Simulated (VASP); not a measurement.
# Ta3F in VASP: single point with LDA

Aim: the single point of Ta3F with LDA.

Program: VASP 6.6.1. These are calculated values, not measurements. Logs are shortened: lines on timing, memory, paths and dates and some standing lists are left out, and cuts for length are marked.

## (1) The cell of the first run

The cell holds a slab with vacuum, 4 atoms: a = 2.817 Å, b = 2.817 Å, c = 21.444 Å, α = 90.00°, β = 90.00°, γ = 109.47°.

## (2) Single point, LDA, collinear spin

Contents of INCAR:

```
SYSTEM = Ta3F
  PREC = Accurate
  ENCUT = 520
  EDIFF = 1E-6
  ISMEAR = 0
  SIGMA = 0.1
  LREAL = .False.
  LASPH = .True.
  NELM = 150
  ALGO = Normal
  ISIF = 2
  LWAVE = .False.
  LCHARG = .False.
  ISPIN = 2
  MAGMOM = 0 0 0 1
  LORBIT = 11
  LMAXMIX = 4
  LDIPOL = .True.
  IDIPOL = 3
  DIPOL = 0.5 0.5 0.336
  GGA = CA
  NBANDS = 32
```

Contents of KPOINTS:

```
Automatic mesh
0
Gamma
  10 10 1
  0 0 0
```

Contents of POSCAR:

```
Ta3F
1.0
    2.8170508358      0.0000000000      0.0000000000
   -0.9390169453      2.6559409986      0.0000000000
    0.0000000000      0.0000000000     21.4444204446
Ta F
3 1
Direct
    0.5000000000      0.5000000000      0.1865287062
    0.0000000000      0.0000000000      0.2901575819
    0.5000000000      0.5000000000      0.3937817050
    0.5000000000      0.5000000000      0.4735227268
```

Potentials or basis: VASP PAW LDA potentials, release 64 (Ta_pv, F).

On the command line:

```console
$ cat potpaw_LDA.64/Ta_pv/POTCAR potpaw_LDA.64/F/POTCAR > POTCAR
$ mpirun -np 1 vasp_std > vasp.out
```

OUTCAR:

```text
SYSTEM = Ta3F
   PREC = Accurate
   ENCUT = 520
   EDIFF = 1E-6
   ISMEAR = 0
   LREAL = .False.
   LASPH = .True.
   NELM = 150
   ISIF = 2
   ISPIN = 2
   LORBIT = 11
   GGA = CA

 ion  position               nearest neighbor table
   1  0.500  0.500  0.187-   2 2.75   2 2.75   2 3.20   2 3.20
   2  0.000  0.000  0.290-   3 2.75   3 2.75   1 2.75   1 2.75   3 3.20   3 3.20   1 3.20   1 3.20

   3  0.500  0.500  0.394-   4 1.71   2 2.75   2 2.75   2 3.20   2 3.20
   4  0.500  0.500  0.474-   3 1.71

  LATTYP: Found a base centered orthorhombic cell.
 ALAT       =     3.2528501167
 B/A-ratio  =     1.4142135624
 C/A-ratio  =     6.5925018599

  Lattice vectors:

 A1 = (   2.8170508358,   0.0000000000,   0.0000000000)
 A2 = (  -0.9390169453,   2.6559409986,   0.0000000000)
 A3 = (   0.0000000000,   0.0000000000,  21.4444204446)

Analysis of symmetry for initial positions (statically):
=====================================================================
 Subroutine PRICEL returns:
 Original cell was already a primitive cell.

 Routine SETGRP: Setting up the symmetry group for a
 base centered orthorhombic supercell.

 Subroutine GETGRP returns: Found  4 space group operations
 (whereof  4 operations were pure point group operations)
 out of a pool of  8 trial point group operations.

The static configuration has the point symmetry C_2v.

Analysis of symmetry for dynamics (positions and initial velocities):
=====================================================================
 Subroutine PRICEL returns:
 Original cell was already a primitive cell.

 Routine SETGRP: Setting up the symmetry group for a
 base centered orthorhombic supercell.

 Subroutine GETGRP returns: Found  4 space group operations
 (whereof  4 operations were pure point group operations)
 out of a pool of  8 trial point group operations.

The dynamic configuration has the point symmetry C_2v.

Analysis of structural, dynamic, and magnetic symmetry:
=====================================================================
 Subroutine PRICEL returns:
 Original cell was already a primitive cell.

 Routine SETGRP: Setting up the symmetry group for a
 base centered orthorhombic supercell.

 Subroutine GETGRP returns: Found  4 space group operations
 (whereof  4 operations were pure point group operations)
 out of a pool of  8 trial point group operations.

The overall configuration has the point symmetry C_2v.

 Subroutine INISYM returns: Found  4 space group operations
 (whereof  4 operations are pure point group operations),
 and found     1 'primitive' translations

[... 138 lines left out ...]

 number of electron      40.0000011 magnetization       0.0001316

 dipolmoment           0.000000      0.000000      0.034560 electrons x Angstroem

 Free energy of the ion-electron system (eV)
  ---------------------------------------------------
  ext. energy  EPLUGINS =         0.00000000
  ---------------------------------------------------
  free energy    TOTEN  =       -41.84490211 eV

  energy without entropy =      -41.82223453  energy(sigma->0) =      -41.83356832

 E-fermi :  -1.1985     XC(G=0):  -5.5609

 val. band max:       -1.2069186173   @ k =   0.3000   0.2000   0.0000
 cond. band min:      -1.1805276489   @ k =  -0.2000   0.1000   0.0000
 fundamental gap:      0.0263909684
 Fermi energy:        -1.1985310070

 spin component 1

 k-point     1 :       0.0000    0.0000    0.0000
  band No.  band energies     occupation
      1     -36.8114      1.00000
      2     -35.3554      1.00000
      3     -35.0922      1.00000
      4     -34.8000      1.00000
      5     -34.5962      1.00000
      6     -34.4261      1.00000
[... 829 lines left out ...]
     31       8.4594      0.00000
     32       8.6674      0.00000

 [... further k-points ...]

 spin component 2

 k-point     1 :       0.0000    0.0000    0.0000
  band No.  band energies     occupation
      1     -36.8114      1.00000
      2     -35.3554      1.00000
      3     -35.0922      1.00000
      4     -34.8000      1.00000
      5     -34.5962      1.00000
      6     -34.4261      1.00000
[... 829 lines left out ...]
     31       8.4596      0.00000
     32       8.6674      0.00000

 [... further k-points ...]

------------------------ aborting loop because EDIFF is reached ----------------------------------------

 vacuum level on the upper side and lower side of the slab       (xc-potential included)         0.260        -0.596

  FORCE on cell =-STRESS in cart. coord.  units (eV):
  Direction    XX          YY          ZZ          XY          YZ          ZX
  --------------------------------------------------------------------------------------
  -------------------------------------------------------------------------------------
  Total       -0.3340009      0.1892645     14.3533780      0.7400090      0.0000000      0.0000000
  in kB       -3.3352686      1.8899584    143.3300602      7.3895868      0.0000000      0.0000000
  external PRESSURE =      47.2949167 kB  Pullay stress =       0.0000000 kB

 VOLUME and BASIS-vectors are now :
 -----------------------------------------------------------------------------
  energy-cutoff  :      520.00
  volume of cell :      160.45
      direct lattice vectors                 reciprocal lattice vectors
     2.817050836  0.000000000  0.000000000     0.354981169  0.125504796  0.000000000
    -0.939016945  2.655940999  0.000000000     0.000000000  0.376514388  0.000000000
     0.000000000  0.000000000 21.444420445     0.000000000  0.000000000  0.046632177

 POSITION                                       TOTAL-FORCE (eV/Angst)
 -----------------------------------------------------------------------------------
      0.93902      1.32797      4.00000         0.000000      0.000000      0.101966
      0.00000      0.00000      6.22226         0.000000      0.000000     -1.301304
      0.93902      1.32797      8.44442         0.000000      0.000000     -5.804071
      0.93902      1.32797     10.15442        -0.000000      0.000000      7.003409
 -----------------------------------------------------------------------------------
    total drift:                               -0.000000     -0.000000     -0.000940

  FREE ENERGIE OF THE ION-ELECTRON SYSTEM (eV)
  ---------------------------------------------------
  free  energy   TOTEN  =       -41.8449021080 eV

  energy  without entropy=      -41.8222345269  energy(sigma->0) =      -41.83356832

 vacuum level on the upper side and lower side of the slab         4.463         3.608

 total charge

# of ion       s       p       d       tot
------------------------------------------
    1        0.387   6.100   2.467   8.954
    2        0.393   6.184   2.546   9.123
    3        0.418   6.262   2.591   9.271
    4        1.751   4.357   0.000   6.108
--------------------------------------------------
tot          2.949  22.903   7.604  33.456

 magnetization (x)

# of ion       s       p       d       tot
------------------------------------------
    1       -0.000   0.000   0.000   0.000
    2       -0.000  -0.000  -0.000  -0.000
    3       -0.000  -0.000  -0.000  -0.000
    4       -0.000  -0.000   0.000  -0.000
--------------------------------------------------
tot         -0.000   0.000   0.000   0.000
```

stdout:

```text
POSCAR found type information on POSCAR TaF
 POSCAR found :  2 types and       4 ions
 scaLAPACK will be used
 LDA part: xc-table for (Slater(with rela. corr.)+CA(PZ))
 , standard interpolation
 POSCAR, INCAR and KPOINTS ok, starting setup
 FFT: planning ... GRIDC
 FFT: planning ... GRID_SOFT
 FFT: planning ... GRID
 WAVECAR not read
 entering main loop
```

Run time: 11 min. Hardware: 1 thread of Intel Xeon Platinum 8375C at 2.90GHz (Ice Lake), shared host; peak memory 0.39 GiB.

Results:

```yaml
Free_energy: -41.8449 eV
Largest_force: 7.003 eV/Å
Band_gap_on_the_k_mesh: zero (filled and empty bands overlap)
Net_moment: 0.00 μB per cell
Valence_electrons_inside_the_program's_atomic_spheres: Ta 8.95, 9.12, 9.27; F 6.11
```

Forces on the atoms (eV/Å):
```
Ta   0.000  0.000  0.102
Ta   0.000  0.000 -1.301
Ta   0.000  0.000 -5.804
F    0.000  0.000  7.003
```

Caveat: spin-orbit coupling is left out, which moves the levels of the heavy elements.

The gap in the log of VASP goes by the Fermi energy; the results here count the filled bands.